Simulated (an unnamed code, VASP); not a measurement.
Al3GaN4: VASP beside the unnamed code

```
Al N Ga
1.0
     3.17294    0.00000    0.00000
     0.00000    3.17294    0.00000
     0.00000    0.00000    8.94850
Al N Ga
3 4 1
Direct
  0.00000 0.00000 0.75418
  0.50000 0.50000 0.00000
  0.00000 0.00000 0.24582
  0.00000 0.50000 0.87697
  0.50000 0.00000 0.12303
  0.00000 0.50000 0.36720
  0.50000 0.00000 0.63280
  0.50000 0.50000 0.50000
```

Alike in both runs: task single point; functional PBE; k mesh 6 × 6 × 2; no spin polarisation.

```csv
,VASP,unnamed code
version,VASP 6.6.1,unnamed code
potentials or method,"VASP PAW PBE potentials, release 64 (Al, N, Ga_d)","plane waves, PAW"
plane-wave cutoff (eV),520,420
occupations,"gaussian, width 0.01 eV",fixed
valence electrons in the cell,42,42
```

|  | VASP | unnamed code | unnamed code less VASP |
| --- | --- | --- | --- |
| gap on the k mesh at the Fermi level (eV) | 2.99 | 2.98 | -0.006 |
| pressure (GPa) | -5.4 | -5.2 | +0.17 |
| rms of the force components (eV/Å) | 0.010 | 0.004 | -0.0062 |

Cost of the runs:

|  | VASP | unnamed code |
| --- | --- | --- |
| wall time | not given | 1.7 s |
| run on | 1 core | 2 threads |
| processor | Intel Xeon 6975P-C (Granite Rapids) | Arm Neoverse V2 |
| launch command | `mpirun -np 1 vasp_std > vasp.out` | `dft run input.yaml --threads 2 --pin off --max-ram 3686MiB --backend cpu --events-out ev --progress --plain --runs-dir out` |

Each time is that of a single run on a host shared with other jobs, which can slow it. A time includes anything else that the run computed. The unnamed code was a development build. These times show the scale of the cost.
